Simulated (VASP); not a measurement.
# InAs (F-43m) in VASP: single point with PBEsol

Aim: the single point of InAs with PBEsol.

Program: VASP 6.6.1. These are calculated values, not measurements. Logs are shortened: lines on timing, memory, paths and dates and some standing lists are left out, and cuts for length are marked.

## (1) The cell of the first run

The structure is cubic, space group F-43m (No. 216). The conventional cell has a = 6.088 Å, b = 6.088 Å, c = 6.088 Å, α = 90.00°, β = 90.00°, γ = 90.00°. Within 3.5 Å of In (site symmetry -43m) lie 4 As at 2.64 Å. As (site symmetry -43m) has 4 In at 2.64 Å within 3.5 Å.

## (2) Single point, PBEsol

The input, INCAR:

```
PREC = Accurate
ENCUT = 500
EDIFF = 1E-6
ISMEAR = 0
SIGMA = 0.1
LREAL = False
LASPH = True
NELM = 120
ALGO = Normal
ISIF = 2
LWAVE = False
LCHARG = False
GGA = PS
NBANDS = 16
GGA_COMPAT = False
```

The input, KPOINTS:

```
Automatic mesh
0
Gamma
  18 18 18
```

The input, POSCAR:

```
InAs
1.0
    0.0000000000      3.0438266582      3.0438266582
    3.0438266582      0.0000000000      3.0438266582
    3.0438266582      3.0438266582      0.0000000000
In As
1 1
Direct
    0.0000000000      0.0000000000      0.0000000000
    0.2500000000      0.2500000000      0.2500000000
```

Potentials or basis: VASP PAW PBE potentials, release 64 (In_d, As).

On the command line:

```
cat potpaw_PBE.64/In_d/POTCAR potpaw_PBE.64/As/POTCAR > POTCAR
mpirun -np 1 vasp_std > vasp.out
```

OUTCAR:

```text
PREC = Accurate
   ENCUT = 500
   EDIFF = 1E-6
   ISMEAR = 0
   LREAL = False
   LASPH = True
   NELM = 120
   ISIF = 2
   GGA = PS

 ion  position               nearest neighbor table
   1  0.000  0.000  0.000-   2 2.64   2 2.64   2 2.64   2 2.64
   2  0.250  0.250  0.250-   1 2.64   1 2.64   1 2.64   1 2.64

  LATTYP: Found a face centered cubic cell.
 ALAT       =     6.0876533164

  Lattice vectors:

 A1 = (   0.0000000000,   3.0438266582,   3.0438266582)
 A2 = (   3.0438266582,   0.0000000000,   3.0438266582)
 A3 = (   3.0438266582,   3.0438266582,   0.0000000000)

Analysis of symmetry for initial positions (statically):
=====================================================================
 Subroutine PRICEL returns:
 Original cell was already a primitive cell.

 Routine SETGRP: Setting up the symmetry group for a
 face centered cubic supercell.

 Subroutine GETGRP returns: Found 24 space group operations
 (whereof 24 operations were pure point group operations)
 out of a pool of 48 trial point group operations.

The static configuration has the point symmetry T_d .

Analysis of symmetry for dynamics (positions and initial velocities):
=====================================================================
 Subroutine PRICEL returns:
 Original cell was already a primitive cell.

 Routine SETGRP: Setting up the symmetry group for a
 face centered cubic supercell.

 Subroutine GETGRP returns: Found 24 space group operations
 (whereof 24 operations were pure point group operations)
 out of a pool of 48 trial point group operations.

The dynamic configuration has the point symmetry T_d .

 Subroutine INISYM returns: Found 24 space group operations
 (whereof 24 operations are pure point group operations),
 and found     1 'primitive' translations

----------------------------------------------------------------------------------------

                                     Primitive cell

  volume of cell :      56.4014

  direct lattice vectors                    reciprocal lattice vectors
     0.000000000  3.043826658  3.043826658    -0.164266910  0.164266910  0.164266910
     3.043826658  0.000000000  3.043826658     0.164266910 -0.164266910  0.164266910
     3.043826658  3.043826658  0.000000000     0.164266910  0.164266910 -0.164266910

  length of vectors
     4.304620942  4.304620942  4.304620942     0.284518634  0.284518634  0.284518634

  position of ions in fractional coordinates (direct lattice)
     0.000000000  0.000000000  0.000000000
     0.250000000  0.250000000  0.250000000

  ion indices of the primitive-cell ions
   primitive index   ion index
                 1           1
                 2           2

----------------------------------------------------------------------------------------

 KPOINTS: Automatic mesh

Automatic generation of k-mesh.
 Grid dimensions read from file:
 generate k-points for:   18   18   18

 Generating k-lattice:

  Cartesian coordinates                     Fractional coordinates (reciprocal lattice)
    -0.009125939  0.009125939  0.009125939     0.055555556  0.000000000  0.000000000
     0.009125939 -0.009125939  0.009125939     0.000000000  0.055555556  0.000000000
     0.009125939  0.009125939 -0.009125939     0.000000000  0.000000000  0.055555556

  Length of vectors
     0.015806591  0.015806591  0.015806591

  Shift w.r.t. Gamma in fractional coordinates (k-lattice)
     0.000000000  0.000000000  0.000000000

 Subroutine IBZKPT returns following result:
 ===========================================

 Found    195 irreducible k-points:

 Following reciprocal coordinates:
            Coordinates               Weight
  0.000000  0.000000  0.000000      1.000000
  0.055556  0.000000  0.000000      8.000000
  0.111111  0.000000  0.000000      8.000000
  0.166667  0.000000  0.000000      8.000000
  0.222222  0.000000  0.000000      8.000000
  0.277778  0.000000  0.000000      8.000000
[... 16 lines left out ...]
 -0.277778  0.055556  0.000000     24.000000
 -0.222222  0.055556  0.000000     24.000000
 [... further k-points ...]
   k-points           NKPTS =    195   k-points in BZ     NKDIM =    195   number of bands    NBANDS=     16
   number of dos      NEDOS =    301   number of ions     NIONS =      2
   total plane-waves  NPLWV =  32768
   dimension x,y,z NGX =    32 NGY =   32 NGZ =   32
   dimension x,y,z NGXF=    64 NGYF=   64 NGZF=   64
   ions per type =               1   1
   NGX,Y,Z   is equivalent  to a cutoff of  12.36, 12.36, 12.36 a.u.
   NGXF,Y,Z  is equivalent  to a cutoff of  24.72, 24.72, 24.72 a.u.
 SYSTEM =  unknown system
   PREC   = accura    normal or accurate (medium, high low for compatibility)
   ISTART =      0    job   : 0-new  1-cont  2-samecut
   ICHARG =      2    charge: 1-file 2-atom 10-const
   ISPIN  =      1    spin polarized calculation?
   LNONCOLLINEAR =      F non collinear calculations
   LSORBIT =      F    spin-orbit coupling
   LASPH  =      T    aspherical Exc in radial PAW
   ENCUT  =  500.0 eV  36.75 Ry    6.06 a.u.   7.85  7.85  7.85*2*pi/ulx,y,z
   NELM   =    120;   NELMIN=  2; NELMDL= -5     # of ELM steps
   EDIFF  = 0.1E-05   stopping-criterion for ELM
   LREAL  =      F    real-space projection
[... 7 lines left out ...]
   TEBEG  =    0.0;   TEEND  =   0.0 temperature during run
   PSTRESS=    0.0 pullay stress
   NELECT =      18.0000    total number of electrons
   NUPDOWN=      -1.0000    fix difference up-down
   EMIN   =  10.00;   EMAX   =-10.00  energy-range for DOS
   EFERMI =   0.00;   METHOD = LEGACY
   ISMEAR =     0;   SIGMA  =   0.10  broadening in eV -4-tet -1-fermi 0-gaus
   EFERMI_NEDOS =   21; number of points for ismear=-14 and -15
   IALGO  =     38    algorithm
   IMIX   =      4    mixing-type and parameters
     AMIX     =   0.40;   BMIX     =  1.00
     AMIX_MAG =   1.60;   BMIX_MAG =  1.00
  volume/ion in A,a.u.               =      28.20       190.31
  Fermi-wavevector in a.u.,A,eV,Ry     =   1.118757  2.114144 17.029285  1.251617
  Thomas-Fermi vector in A             =   2.255391
   LORBIT       =      0    0 simple, 1 ext, 2 COOP (PROOUT), +10 PAW based schemes
   GGA     = PS    functional components
   LHFCALC =     F    Hartree Fock is set to
   AEXX    =    0.0000 exact exchange contribution
   IVDW    =     0    specifies the selected vdW correction
   LEPSILON=     F    determine dielectric tensor
   LRPA    =     F    only Hartree local field effects (RPA)
 non-spin polarized calculation
 Gauss-broadening in eV      SIGMA  =   0.10
  energy-cutoff  :      500.00
  volume of cell :       56.40
 maximum number of plane-waves:      1459
   NGX = 15   NGY = 15   NGZ = 15

 number of electron      17.9999992 magnetization

 Free energy of the ion-electron system (eV)
  ---------------------------------------------------
  ext. energy  EPLUGINS =         0.00000000
  ---------------------------------------------------
  free energy    TOTEN  =        -8.49095014 eV

  energy without entropy =       -8.49089570  energy(sigma->0) =       -8.49092292

 E-fermi :   4.2675     XC(G=0):  -9.1971

 val. band max:        4.1710022996   @ k =   0.0000   0.0000   0.0000
 cond. band min:       4.6390572465   @ k =   0.0556   0.0000   0.0000
 fundamental gap:      0.4680549468
 Fermi energy:         4.2675278524

 k-point     1 :       0.0000    0.0000    0.0000
  band No.  band energies     occupation
      1     -10.1201      2.00000
      2     -10.1201      2.00000
      3     -10.1201      2.00000
      4     -10.0003      2.00000
      5     -10.0003      2.00000
      6      -7.5906      2.00000
[... 8 lines left out ...]
     15      13.7849      0.00000
     16      13.7849      0.00000

 k-point     2 :       0.0556    0.0000    0.0000
  band No.  band energies     occupation
      1     -10.1241      2.00000
      2     -10.1189      2.00000
      3     -10.1189      2.00000
      4     -10.0003      2.00000
      5     -10.0003      2.00000
      6      -7.5590      2.00000
[... 8 lines left out ...]
     15      13.4249      0.00000
     16      13.4249      0.00000

 k-point     3 :       0.1111    0.0000    0.0000
  band No.  band energies     occupation
      1     -10.1354      2.00000
      2     -10.1156      2.00000
      3     -10.1156      2.00000
      4     -10.0004      2.00000
      5     -10.0004      2.00000
      6      -7.4659      2.00000
[... 8 lines left out ...]
     15      12.9803      0.00000
     16      12.9803      0.00000

 k-point     4 :       0.1667    0.0000    0.0000
  band No.  band energies     occupation
      1     -10.1522      2.00000
      2     -10.1108      2.00000
      3     -10.1108      2.00000
      4     -10.0002      2.00000
      5     -10.0002      2.00000
      6      -7.3159      2.00000
[... 8 lines left out ...]
     15      12.6835      0.00000
     16      12.6835      0.00000

 k-point     5 :       0.2222    0.0000    0.0000
  band No.  band energies     occupation
      1     -10.1721      2.00000
      2     -10.1053      2.00000
      3     -10.1053      2.00000
      4      -9.9996      2.00000
      5      -9.9996      2.00000
      6      -7.1174      2.00000
[... 8 lines left out ...]
     15      12.5962      0.00000
     16      12.5962      0.00000

 k-point     6 :       0.2778    0.0000    0.0000
  band No.  band energies     occupation
      1     -10.1925      2.00000
      2     -10.1000      2.00000
      3     -10.1000      2.00000
      4      -9.9984      2.00000
      5      -9.9984      2.00000
      6      -6.8834      2.00000
[... 8 lines left out ...]
     15      12.7539      0.00000
     16      12.7539      0.00000
[... 267 lines left out ...]
 k-point    21 :      -0.3889    0.0556    0.0000
  band No.  band energies     occupation
      1     -10.2306      2.00000
      2     -10.0909      2.00000
      3     -10.0905      2.00000
      4      -9.9958      2.00000
      5      -9.9934      2.00000
      6      -6.3158      2.00000
[... 8 lines left out ...]
     15      13.5293      0.00000
     16      14.4853      0.00000

 k-point    22 :      -0.3333    0.0556    0.0000
  band No.  band energies     occupation
      1     -10.2180      2.00000
      2     -10.0940      2.00000
      3     -10.0926      2.00000
      4      -9.9982      2.00000
      5      -9.9945      2.00000
      6      -6.5316      2.00000
[... 8 lines left out ...]
     15      12.9019      0.00000
     16      13.9099      0.00000

 k-point    23 :      -0.2778    0.0556    0.0000
  band No.  band energies     occupation
      1     -10.2011      2.00000
      2     -10.0984      2.00000
      3     -10.0961      2.00000
      4     -10.0003      2.00000
      5      -9.9960      2.00000
      6      -6.7775      2.00000
[... 8 lines left out ...]
     15      12.4510      0.00000
     16      13.4375      0.00000

 k-point    24 :      -0.2222    0.0556    0.0000
  band No.  band energies     occupation
      1     -10.1818      2.00000
      2     -10.1037      2.00000
      3     -10.1007      2.00000
      4     -10.0016      2.00000
      5      -9.9973      2.00000
      6      -7.0177      2.00000
[... 8 lines left out ...]
     15      12.4386      0.00000
     16      13.2033      0.00000

 [... further k-points ...]
[... 5 lines left out ...]
  --------------------------------------------------------------------------------------
  -------------------------------------------------------------------------------------
  Total        0.0235696      0.0235696      0.0235696      0.0000000      0.0000000     -0.0000000
  in kB        0.6695350      0.6695350      0.6695350      0.0000000      0.0000000     -0.0000000
  external PRESSURE =       0.6695350 kB  Pullay stress =       0.0000000 kB

 VOLUME and BASIS-vectors are now :
 -----------------------------------------------------------------------------
  energy-cutoff  :      500.00
  volume of cell :       56.40
      direct lattice vectors                 reciprocal lattice vectors
     0.000000000  3.043826658  3.043826658    -0.164266910  0.164266910  0.164266910
     3.043826658  0.000000000  3.043826658     0.164266910 -0.164266910  0.164266910
     3.043826658  3.043826658  0.000000000     0.164266910  0.164266910 -0.164266910

 POSITION                                       TOTAL-FORCE (eV/Angst)
 -----------------------------------------------------------------------------------
      0.00000      0.00000      0.00000         0.000000      0.000000      0.000000
      1.52191      1.52191      1.52191        -0.000000     -0.000000     -0.000000
 -----------------------------------------------------------------------------------
    total drift:                               -0.000000     -0.000000     -0.000000

  FREE ENERGIE OF THE ION-ELECTRON SYSTEM (eV)
  ---------------------------------------------------
  free  energy   TOTEN  =        -8.4909501370 eV

  energy  without entropy=       -8.4908956986  energy(sigma->0) =       -8.49092292
```

Run time: 94 s. Hardware: 1 thread of Intel Xeon 8481C, shared host; peak memory 0.31 GiB.

What came out:

```
Free energy            : -8.4910 eV
Pressure               : 0.1 GPa
Band gap on the k mesh : zero (filled and empty bands touch)
```

Levels at points of the mesh, in eV from the Fermi level:
```tsv
k point	band 7	band 8	band 9	band 10	band 11	band 12
(0.00, 0.00, 0.00)	-0.48	-0.10	-0.10	-0.10	3.75	3.75
(0.50, 0.00, 0.00)	-5.81	-1.06	-1.06	0.74	4.51	4.51
(0.50, 0.50, 0.00)	-5.89	-2.37	-2.37	1.38	1.88	8.85
```

Caveat: semilocal functionals underestimate gaps, and a narrow one can read as zero; the PAW data sets were made with another functional, which shifts forces and pressure a little; spin-orbit coupling is left out, which moves the levels of the heavy elements.

The gap in the log of VASP goes by the Fermi energy; the results here count the filled bands.